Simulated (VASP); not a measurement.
Here is a VASP 6.6.1 calculation.

Contents of INCAR:

```
  ALGO = Normal
  EDIFF = 1E-6
  ENCUT = 500
  GGA = PE
  GGA_COMPAT = F
  ISIF = 2
  ISMEAR = 0
  LASPH = T
  LCHARG = F
  LREAL = F
  LWAVE = F
  NBANDS = 17
  NELM = 120
  PREC = Accurate
  SIGMA = 0.01
```

File KPOINTS:

```
k-points
0
Gamma
  10 10 10
```

The input POSCAR:

```
SnTe
1.0
    0.0000000000      3.2053984083      3.2053984083
    3.2053984083      0.0000000000      3.2053984083
    3.2053984083      3.2053984083      0.0000000000
Sn Te
1 1
Direct
    0.0000000000      0.0000000000      0.0000000000
    0.5000000000      0.5000000000      0.5000000000
```

Potentials or basis: VASP PAW PBE potentials, release 64 (Sn_d, Te).

Command:

```console
$ cat potpaw_PBE.64/Sn_d/POTCAR potpaw_PBE.64/Te/POTCAR > POTCAR
$ mpirun -np 1 vasp_std > vasp.out
```

Task: Predict the band gap on the k mesh.

Result: 0.05 eV.

Task: Estimate the pressure.

Result: -0.1 GPa.

Caveat: semilocal functionals underestimate gaps, and a narrow one can read as zero; spin-orbit coupling is left out, which moves the levels of the heavy elements. A k mesh can miss the band edges.

The PBE single point behind this (2 atoms in its input) took 46 s of wall time on one MPI rank of Intel Xeon 8481C. The host was shared with other jobs, which can slow a run.
